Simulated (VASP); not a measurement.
A run of VASP 6.6.1:

INCAR

```
SYSTEM = LaBi
  PREC = Accurate
  ENCUT = 500
  EDIFF = 1E-7
  ISMEAR = -1
  SIGMA = 0.05
  LREAL = .FALSE.
  LASPH = .TRUE.
  NELM = 200
  ALGO = Normal
  ISIF = 3
  LWAVE = .FALSE.
  LCHARG = .FALSE.
  GGA = B5
  ALDAX = 1.0
  AGGAX = 1.0
  AGGAC = 1.0
  ALDAC = 0.0
  IVDW = 12
  VDW_S6 = 1.0
  VDW_S8 = 2.6996
  VDW_A1 = 0.4298
  VDW_A2 = 4.2359
  IBRION = 2
  NSW = 80
  EDIFFG = -0.02
  GGA_COMPAT = .FALSE.
  NELMIN = 4
  LMAXMIX = 6
```

File KPOINTS:

```
regular mesh
0
G
  9 9 9
  0 0 0
```

File POSCAR:

```
LaBi
1.0
    0.0000000000      3.2825000000      3.2825000000
    3.2825000000      0.0000000000      3.2825000000
    3.2825000000      3.2825000000      0.0000000000
La Bi
1 1
Direct
    0.0000000000      0.0000000000      0.0000000000
    0.5000000000      0.5000000000      0.5000000000
```

Potentials or basis: VASP PAW PBE potentials, release 64 (La, Bi_d).

Command:

```console
$ cat potpaw_PBE.64/La/POTCAR potpaw_PBE.64/Bi_d/POTCAR > POTCAR
$ mpirun -np 1 vasp_std > vasp.out
```

Hardware: 1 thread of Intel Xeon 8481C (shared host).

Problem. Estimate the wall time of this run.

Solution. Run time: 2.7 min on 1 thread of Intel Xeon 8481C, with other jobs on the host, peak memory 0.25 GiB. Counts: scf iterations 39, k points 35, ion steps 3.
